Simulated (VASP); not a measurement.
A run of VASP 6.6.1 is set up as follows.

The input INCAR:

```
  PREC = Accurate
  ENCUT = 600
  EDIFF = 1E-6
  ISMEAR = 0
  SIGMA = 0.2
  LREAL = F
  LASPH = T
  NELM = 200
  ALGO = Normal
  ISIF = 2
  LWAVE = F
  LCHARG = T
  ISPIN = 2
  MAGMOM = 0 0 0 1 0 0 0
  LORBIT = 11
  LMAXMIX = 4
  GGA = PE
  LELF = T
  LVHAR = T
  NBANDS = 42
  GGA_COMPAT = F
```

KPOINTS

```
regular mesh
0
Gamma
  5 5 2
```

Contents of POSCAR:

```
Hf3TiN3
1.0
    3.2089799556      0.0000000000      0.0000000000
    0.0000000000      3.2083798780      0.0000000000
    0.0000000000      0.0000000000      8.6297354021
Hf Ti N
3 1 3
Direct
    0.0000000000      0.0000000000      0.0000000000
    0.5000000000      0.5000000000      0.2721957328
    0.5000000000      0.5000000000      0.7278042672
    0.0000000000      0.0000000000      0.5000000000
    0.5000000000      0.5000000000      0.0000000000
    0.0000000000      0.0000000000      0.2560891044
    0.0000000000      0.0000000000      0.7439108956
```

Potentials or basis: VASP PAW PBE potentials, release 64 (Hf_pv, Ti_sv, N).

Launch:

```console
$ cat potpaw_PBE.64/Hf_pv/POTCAR potpaw_PBE.64/Ti_sv/POTCAR potpaw_PBE.64/N/POTCAR > POTCAR
$ mpirun -np 1 vasp_std > vasp.out
```

(1) Estimate the pressure.

(2) Estimate the net moment.

(3) Predict the largest force.

Answers

(1) -1.5 GPa.

(2) 0.00 μB per cell.

(3) 0.086 eV/Å.

Caveat: the k points lie up to 0.39 Å⁻¹ apart.

Cost: the PBE single point behind this (7 atoms in its input) took 6.7 min of wall time on one MPI rank of virtual AMD Turin. The host was shared, so the time is rough.
